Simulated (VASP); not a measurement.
InGaSe, 3 atoms in the cell. It takes space group P4/mmm (No. 123, tetragonal). The conventional cell has a = 4.174 Å, b = 4.174 Å, c = 4.936 Å, α = 90.00°, β = 90.00°, γ = 90.00°. Within 3.9 Å of In (site symmetry 4/mmm) lie 4 Ga at 2.95 Å and 8 Se at 3.85 Å. Within 3.3 Å of Ga (site symmetry 4/mmm) lie 2 Se at 2.47 Å and 4 In at 2.95 Å. Se (site symmetry 4/mmm) has 2 Ga at 2.47 Å within 3.3 Å. The cell was generated, and may not be a known phase.

| Item | Value |
| --- | --- |
| Program | VASP 6.6.1 |
| Task | single point |
| Functional | PBE |
| Potentials or basis | VASP PAW PBE potentials, release 64 (In_d, Ga_d, Se) |
| Cutoff | 500 eV |
| k mesh | 4 × 4 × 3 |
| Occupations | gaussian, width 0.15 eV |
| Spin | no spin polarisation |
| Dipole correction | no |
| Further INCAR settings | ALGO = Normal; EDIFF = 1e-06; NBANDS = 23 |

Potentials or basis: VASP PAW PBE potentials, release 64 (In_d, Ga_d, Se).

The run is started by

```console
$ cat potpaw_PBE.64/In_d/POTCAR potpaw_PBE.64/Ga_d/POTCAR potpaw_PBE.64/Se/POTCAR > POTCAR
$ mpirun -np 1 vasp_std > vasp.out
```

Hardware: 1 thread of Intel(R) Xeon(R) Processor (Emerald Rapids), with other jobs on the host.

**Question.** How long does it take, and how much memory?

**Answer.** Wall time 54 s on 1 thread of Intel(R) Xeon(R) Processor (Emerald Rapids), with other jobs on the host, peak memory 0.19 GiB. Counts: scf iterations 13, k points 12.
